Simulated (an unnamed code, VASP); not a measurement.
## AlP in VASP and in the unnamed code

INCAR

```
SYSTEM = AlP
PREC = Accurate
ENCUT = 500
EDIFF = 1E-6
ISMEAR = 0
SIGMA = 0.1
LREAL = .FALSE.
LASPH = .TRUE.
NELM = 120
ALGO = Normal
ISIF = 2
LWAVE = .FALSE.
LCHARG = .FALSE.
GGA = CA
NBANDS = 11
GGA_COMPAT = .FALSE.
```

Contents of KPOINTS:

```
regular mesh
0
G
  6 6 6
  0 0 0
```

File POSCAR:

```
AlP
1.0
    0.0000000000      2.7350000000      2.7350000000
    2.7350000000      0.0000000000      2.7350000000
    2.7350000000      2.7350000000      0.0000000000
Al P
1 1
Direct
    0.0000000000      0.0000000000      0.0000000000
    0.2500000000      0.2500000000      0.2500000000
```

Input for the unnamed code:

```yaml
crystal:
  lattice:
    - [0.0, 2.735, 2.735]
    - [2.735, 0.0, 2.735]
    - [2.735, 2.735, 0.0]
  atoms:
    - { symbol: Al, position: [0.0, 0.0, 0.0] }
    - { symbol: P, position: [0.25, 0.25, 0.25] }
basis:
  ecutwfc: 420
kpoints:
  mp_grid: { grid: [6, 6, 6] }
hamiltonian:
  xc: lda
  pseudopotentials: { kind: paw, paw: { folder: soft_1 } }
scf:
  occupations: { method: gaussian, width: 0.1 }
output:
  forces: true
  stress: true
  eigenvalues: true
```

Alike in both runs: task single point; functional LDA; k mesh 6 × 6 × 6; occupations gaussian, width 0.1 eV; no spin polarisation.

|  | VASP | unnamed code |
| --- | --- | --- |
| version | VASP 6.6.1 | unnamed code |
| potentials or method | VASP PAW LDA potentials, release 64 (Al, P), cutoff 500 eV | scalar-relativistic, plane waves, PAW |
| valence electrons in the cell | 8 | 8 |

```tsv
	VASP	unnamed code	unnamed code less VASP
gap on the k mesh at the Fermi level (eV)	1.45	1.45	+0.004
least direct gap on the mesh (eV)	3.07	3.05	-0.016
pressure (GPa)	-1.6	-1.7	-0.05
```

LDA's correlation is that of Perdew and Zunger in VASP and of Perdew and Wang (1992) in the unnamed code.

How long it took:

- unnamed code: 0.49 s of wall time on 4 threads of an Intel Xeon Platinum 8259CL (Skylake/Cascade Lake), started by `dft run input.yaml --threads 4 --pin off --max-ram 10240MiB --backend cpu --events-out ev --progress --plain --runs-dir out`.

Each run was timed once on a host shared with other jobs, which can slow it. A run may also have computed things that aren't shown. The unnamed code was a development build. These times show the scale of the cost.
